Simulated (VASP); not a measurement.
Wanted: the native input for a VASP 6.6.1 run.

| Item | Value |
| --- | --- |
| Task | single point |
| Functional | r2SCAN |
| Potentials or basis | VASP PAW PBE potentials, release 64 (C, Si) |
| Cutoff | 520 eV |
| k mesh | 1 × 1 × 1 |
| Occupations | gaussian, width 0.01 eV |
| Spin | no spin polarisation |
| Dipole correction | no |
| Further INCAR settings | LREAL = Auto; ALGO = Normal; EDIFF = 1e-06; NBANDS = 551 |

System: Si107C111 (a cell with a defect).

```
CELL_PARAMETERS angstrom
13.06899 0.00000 0.00000
0.00000 13.06899 0.00000
0.00000 0.00000 13.06899
ATOMIC_POSITIONS crystal
C 0.00000 0.05135 0.00000
C 0.07827 0.09843 0.07827
C 0.08282 0.08343 0.41611
C 0.08437 0.08418 0.75037
C 0.08353 0.41768 0.08353
C 0.08342 0.41703 0.41688
C 0.08393 0.41808 0.74874
C 0.08278 0.74980 0.08278
C 0.08325 0.75044 0.41633
C 0.08505 0.74546 0.74569
C 0.41611 0.08343 0.08282
C 0.41584 0.08339 0.41584
C 0.41721 0.08359 0.74967
C 0.41688 0.41703 0.08342
C 0.41656 0.41650 0.41656
C 0.41749 0.41655 0.74948
C 0.41633 0.75044 0.08325
C 0.41641 0.75015 0.41641
C 0.41799 0.74968 0.74911
C 0.75037 0.08418 0.08437
C 0.74967 0.08359 0.41721
C 0.75353 0.08360 0.75353
C 0.74874 0.41808 0.08393
C 0.74948 0.41655 0.41749
C 0.74990 0.41690 0.74990
C 0.74569 0.74546 0.08505
C 0.74911 0.74968 0.41799
C 0.75052 0.75053 0.75052
C 0.08279 0.25244 0.25140
C 0.08363 0.25034 0.58293
C 0.08521 0.25491 0.91479
C 0.08335 0.58337 0.25047
C 0.08381 0.58261 0.58153
C 0.08378 0.58326 0.91622
C 0.08080 0.91705 0.24767
C 0.08372 0.91682 0.58333
C 0.10136 0.90078 0.89864
C 0.41603 0.24978 0.24981
C 0.41698 0.24984 0.58302
C 0.41707 0.25034 0.91637
C 0.41619 0.58345 0.25018
C 0.41712 0.58323 0.58288
C 0.41847 0.58261 0.91619
C 0.41574 0.91718 0.24933
C 0.41778 0.91676 0.58222
C 0.41667 0.91682 0.91628
C 0.74933 0.25096 0.25067
C 0.75019 0.24978 0.58397
C 0.74860 0.25244 0.91721
C 0.74858 0.58257 0.25142
C 0.74982 0.58345 0.58381
C 0.74953 0.58337 0.91665
C 0.74577 0.91567 0.25423
C 0.75067 0.91718 0.58426
C 0.75233 0.91705 0.91920
C 0.24647 0.08360 0.24647
C 0.25033 0.08359 0.58279
C 0.24963 0.08418 0.91563
C 0.25010 0.41690 0.25010
C 0.25052 0.41655 0.58251
C 0.25126 0.41808 0.91607
C 0.24948 0.75053 0.24948
C 0.25089 0.74968 0.58201
C 0.25431 0.74546 0.91495
C 0.58279 0.08359 0.25033
C 0.58416 0.08339 0.58416
C 0.58389 0.08343 0.91718
C 0.58251 0.41655 0.25052
C 0.58344 0.41650 0.58344
C 0.58312 0.41703 0.91658
C 0.58201 0.74968 0.25089
C 0.58359 0.75015 0.58359
C 0.58367 0.75044 0.91675
C 0.91563 0.08418 0.24963
C 0.91718 0.08343 0.58389
C 0.92173 0.09843 0.92173
C 0.91607 0.41808 0.25126
C 0.91658 0.41703 0.58312
C 0.91647 0.41768 0.91647
C 0.91495 0.74546 0.25431
C 0.91675 0.75044 0.58367
C 0.91722 0.74980 0.91722
C 0.25140 0.25244 0.08279
C 0.24981 0.24978 0.41603
C 0.25067 0.25096 0.74933
C 0.25047 0.58337 0.08335
C 0.25018 0.58345 0.41619
C 0.25142 0.58257 0.74858
C 0.24767 0.91705 0.08080
C 0.24933 0.91718 0.41574
C 0.25423 0.91567 0.74577
C 0.58293 0.25034 0.08363
C 0.58302 0.24984 0.41698
C 0.58397 0.24978 0.75019
C 0.58153 0.58261 0.08381
C 0.58288 0.58323 0.41712
C 0.58381 0.58345 0.74982
C 0.58333 0.91682 0.08372
C 0.58222 0.91676 0.41778
C 0.58426 0.91718 0.75067
C 0.91479 0.25491 0.08521
C 0.91637 0.25034 0.41707
C 0.91721 0.25244 0.74860
C 0.91622 0.58326 0.08378
C 0.91619 0.58261 0.41847
C 0.91665 0.58337 0.74953
C 0.89864 0.90078 0.10136
C 0.91628 0.91682 0.41667
C 0.91920 0.91705 0.75233
C 0.03479 0.95088 0.96521
C 0.96521 0.95088 0.03479
Si 0.99889 0.00042 0.33271
Si 0.00111 0.00042 0.66729
Si 0.00000 0.33523 0.00000
Si 0.99958 0.33461 0.33434
Si 0.00042 0.33461 0.66566
Si 0.00000 0.66572 0.00000
Si 0.99963 0.66470 0.33565
Si 0.00037 0.66470 0.66435
Si 0.33271 0.00042 0.99889
Si 0.33144 0.00070 0.33144
Si 0.33544 0.00008 0.66456
Si 0.33434 0.33461 0.99958
Si 0.33314 0.33326 0.33314
Si 0.33404 0.33361 0.66596
Si 0.33565 0.66470 0.99963
Si 0.33305 0.66700 0.33305
Si 0.33420 0.66664 0.66580
Si 0.66729 0.00042 0.00111
Si 0.66456 0.00008 0.33544
Si 0.66856 0.00070 0.66856
Si 0.66566 0.33461 0.00042
Si 0.66596 0.33361 0.33404
Si 0.66686 0.33326 0.66686
Si 0.66435 0.66470 0.00037
Si 0.66580 0.66664 0.33420
Si 0.66695 0.66700 0.66695
Si 0.99759 0.17274 0.16844
Si 0.00000 0.16687 0.50000
Si 0.00241 0.17274 0.83156
Si 0.99978 0.50037 0.16727
Si 0.00000 0.49949 0.50000
Si 0.00022 0.50037 0.83273
Si 0.99804 0.82663 0.17232
Si 0.00000 0.83364 0.50000
Si 0.00196 0.82663 0.82768
Si 0.33250 0.16714 0.16566
Si 0.33328 0.16692 0.49942
Si 0.33385 0.16748 0.83262
Si 0.33338 0.49999 0.16682
Si 0.33357 0.50010 0.49953
Si 0.33475 0.50024 0.83260
Si 0.33211 0.83424 0.16592
Si 0.33351 0.83376 0.49910
Si 0.33511 0.83251 0.83209
Si 0.66615 0.16748 0.16738
Si 0.66672 0.16692 0.50058
Si 0.66750 0.16714 0.83434
Si 0.66525 0.50024 0.16740
Si 0.66643 0.50010 0.50047
Si 0.66662 0.49999 0.83318
Si 0.66489 0.83251 0.16791
Si 0.66649 0.83376 0.50090
Si 0.66789 0.83424 0.83408
Si 0.16031 0.00189 0.16031
Si 0.16652 0.00042 0.49955
Si 0.17312 0.99995 0.82688
Si 0.16670 0.33421 0.16670
Si 0.16689 0.33335 0.49945
Si 0.16808 0.33600 0.83192
Si 0.16668 0.66631 0.16668
Si 0.16700 0.66674 0.49909
Si 0.16818 0.66461 0.83182
Si 0.49955 0.00042 0.16652
Si 0.50000 0.00039 0.50000
Si 0.50045 0.00042 0.83348
Si 0.49945 0.33335 0.16689
Si 0.50000 0.33336 0.50000
Si 0.50055 0.33335 0.83311
Si 0.49909 0.66674 0.16700
Si 0.50000 0.66697 0.50000
Si 0.50091 0.66674 0.83300
Si 0.82688 0.99995 0.17312
Si 0.83348 0.00042 0.50045
Si 0.83969 0.00189 0.83969
Si 0.83192 0.33600 0.16808
Si 0.83311 0.33335 0.50055
Si 0.83330 0.33421 0.83330
Si 0.83182 0.66461 0.16818
Si 0.83300 0.66674 0.50091
Si 0.83332 0.66631 0.83332
Si 0.16844 0.17274 0.99759
Si 0.16566 0.16714 0.33250
Si 0.16738 0.16748 0.66615
Si 0.16727 0.50037 0.99978
Si 0.16682 0.49999 0.33338
Si 0.16740 0.50024 0.66525
Si 0.17232 0.82663 0.99804
Si 0.16592 0.83424 0.33211
Si 0.16791 0.83251 0.66489
Si 0.50000 0.16687 0.00000
Si 0.49942 0.16692 0.33328
Si 0.50058 0.16692 0.66672
Si 0.50000 0.49949 0.00000
Si 0.49953 0.50010 0.33357
Si 0.50047 0.50010 0.66643
Si 0.50000 0.83364 0.00000
Si 0.49910 0.83376 0.33351
Si 0.50090 0.83376 0.66649
Si 0.83156 0.17274 0.00241
Si 0.83262 0.16748 0.33385
Si 0.83434 0.16714 0.66750
Si 0.83273 0.50037 0.00022
Si 0.83260 0.50024 0.33475
Si 0.83318 0.49999 0.66662
Si 0.82768 0.82663 0.00196
Si 0.83209 0.83251 0.33511
Si 0.83408 0.83424 0.66789
```

These files were run (other wordings do the same):

POSCAR

```
Si107C111
1.0
   13.0689903158      0.0000000000      0.0000000000
    0.0000000000     13.0689903158      0.0000000000
    0.0000000000      0.0000000000     13.0689903158
C Si
111 107
Direct
    0.0000000000      0.0513462341      0.0000000000
    0.0782684113      0.0984286811      0.0782684113
    0.0828243727      0.0834255973      0.4161077399
    0.0843726011      0.0841843980      0.7503715268
    0.0835337311      0.4176849974      0.0835337311
    0.0834166093      0.4170308524      0.4168816884
[... 210 lines left out ...]
    0.8320852672      0.8325064093      0.3351068904
    0.8340829882      0.8342395736      0.6678937692
```

INCAR.step1

```
SYSTEM = Si107C111
PREC     = Accurate       ! precision mode
ENCUT    = 520            ! plane-wave cutoff, eV
ISMEAR   = 0              ! smearing method
SIGMA    = 0.01           ! smearing width, eV
LREAL    = Auto         
LASPH    = .TRUE.         ! aspherical terms in the spheres
NELM     = 60             ! most SCF steps
NBANDS   = 551            ! bands
GGA      = PE             ! functional
ALGO     = Normal         ! electronic algorithm
EDIFF    = 1E-4           ! SCF threshold, eV
LWAVE    = .TRUE.         ! write WAVECAR
LCHARG   = .FALSE.        ! write CHGCAR
LUSENCCL = .FALSE.
```

INCAR.step2

```
SYSTEM = Si107C111
PREC     = Accurate       ! precision mode
ENCUT    = 520            ! plane-wave cutoff, eV
EDIFF    = 1E-6           ! SCF threshold, eV
ISMEAR   = 0              ! smearing method
SIGMA    = 0.01           ! smearing width, eV
LREAL    = Auto         
LASPH    = .TRUE.         ! aspherical terms in the spheres
NELM     = 60             ! most SCF steps
ALGO     = Normal         ! electronic algorithm
ISIF     = 2              ! what is computed and relaxed
LWAVE    = .FALSE.        ! write WAVECAR
LCHARG   = .FALSE.        ! write CHGCAR
METAGGA  = R2SCAN         ! meta-GGA
LMIXTAU  = .TRUE.       
NBANDS   = 551            ! bands
ISTART   = 1            
LUSENCCL = .FALSE.
```

KPOINTS

```
Automatic mesh
0
G
  1 1 1
  0 0 0
```

Potentials or basis: VASP PAW PBE potentials, release 64 (C, Si).

Launch:

```console
$ cat potpaw_PBE.64/C/POTCAR potpaw_PBE.64/Si/POTCAR > POTCAR
$ cp INCAR.step1 INCAR
$ mpirun -np 1 vasp_gam > vasp.out
$ cp INCAR.step2 INCAR
$ mpirun -np 1 vasp_gam > vasp.out
```

It gave:

```yaml
Pressure: 0.9 GPa
Largest_force: 0.139 eV/Å
Band_gap_on_the_k_mesh: 1.59 eV
```

Caveat: the k points lie up to 0.48 Å⁻¹ apart; the PAW data sets were made with another functional, which shifts forces and pressure a little.

It took 13 min on 1 × NVIDIA H100 80GB with 1 thread of Intel Xeon 8481C, on a shared host, peak memory 2.4 GiB.
